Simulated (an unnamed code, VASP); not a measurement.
**One calculation of Mg, two programs**

```
CELL_PARAMETERS angstrom
0.00000 2.12394 2.12394
2.12394 0.00000 2.12394
2.12394 2.12394 0.00000
ATOMIC_POSITIONS crystal
Mg 0.00000 0.00000 0.00000
```

Alike in both runs: task single point; functional LDA; k mesh 14 × 14 × 14; occupations fermi-dirac, width 0.1 eV; no spin polarisation.

|  | VASP | unnamed code |
| --- | --- | --- |
| version | VASP 6.6.1 | unnamed code |
| potentials or method | VASP PAW LDA potentials, release 64 (Mg), cutoff 520 eV | plane waves (420 eV) with PAW, scalar-relativistic |
| valence electrons in the cell | 2 | 10 |

|  | VASP | unnamed code | unnamed code less VASP |
| --- | --- | --- | --- |
| pressure (GPa) | 6.2 | 6.5 | +0.32 |

LDA's correlation is that of Perdew and Zunger in VASP and of Perdew and Wang (1992) in the unnamed code. VASP's potentials hold 2 valence electrons a cell and the unnamed code's 10, so a difference there can come from the potentials and not from the codes.

Time and hardware:

|  | VASP | unnamed code |
| --- | --- | --- |
| wall time | not given | 0.73 s |
| run on | 1 core | 2 threads |
| processor | AMD EPYC 7R13 (Zen 3) | Arm Neoverse V1 |
| launch command | `mpirun -np 1 vasp_std > vasp.out` | not recorded |

Each run was timed once on a host shared with other jobs, which can slow it. A run may also have computed things that aren't shown. The unnamed code was a development build. These times show the scale of the cost.
